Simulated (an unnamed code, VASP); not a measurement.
**One calculation of BaZr2O5, two programs**

```
CELL_PARAMETERS angstrom
3.97245 0.00014 -0.00122
0.00013 3.97568 -0.00453
-0.00275 -0.01015 8.96326
ATOMIC_POSITIONS crystal
Ba 0.00000 0.00001 0.00000
Zr 0.50018 0.50062 0.28147
Zr 0.49982 0.49936 0.71852
O 0.00015 0.50069 0.20557
O 0.50019 0.00055 0.20588
O 0.99984 0.49935 0.79442
O 0.49981 0.99947 0.79413
O 0.50002 0.49995 0.50000
```

Change from the starting cell: cell x1, atoms moved at random (sigma 0.05 Å) and cell strained at random (1.5 %), then relaxed without symmetry.

Alike in both runs: functional PBE; k mesh 4 × 4 × 2; occupations gaussian, width 0.1 eV; no spin polarisation.

The unnamed code relaxed the structure, and its values are those at the end. VASP's run is a single point on that final structure, the one shown.

|  | VASP | unnamed code |
| --- | --- | --- |
| version | VASP 6.6.1 | unnamed code |
| potentials or method | VASP PAW PBE potentials, release 64 (Ba_sv, Zr_sv, O) | scalar-relativistic, plane waves, PAW |
| plane-wave cutoff (eV) | 520 | 420 |
| valence electrons in the cell | 64 | 64 |

```csv
,VASP,unnamed code,unnamed code less VASP
gap on the k mesh at the Fermi level (eV),1.58,1.68,+0.100
least direct gap on the mesh (eV),1.58,1.68,+0.100
pressure (GPa),0.9,0.0,-0.89
rms of the force components (eV/Å),0.031,0.001,-0.0300
```

Spin-orbit coupling is off throughout.

Cost of the runs:

|  | unnamed code | VASP |
| --- | --- | --- |
| wall time | 72 s | not given |
| run on | 1 thread | 1 core |
| processor | Arm Neoverse V2 | Intel Xeon 8259CL |
| launch command | `dft run input.yaml --threads 1 --pin off --max-ram 2560MiB --backend cpu --events-out ev --progress --plain --runs-dir out` | `mpirun -np 1 vasp_std > vasp.out` |

Each time is that of a single run on a shared host, so it is rough. The unnamed code's time covers its whole relaxation, of 6 steps. The unnamed code was a development build.
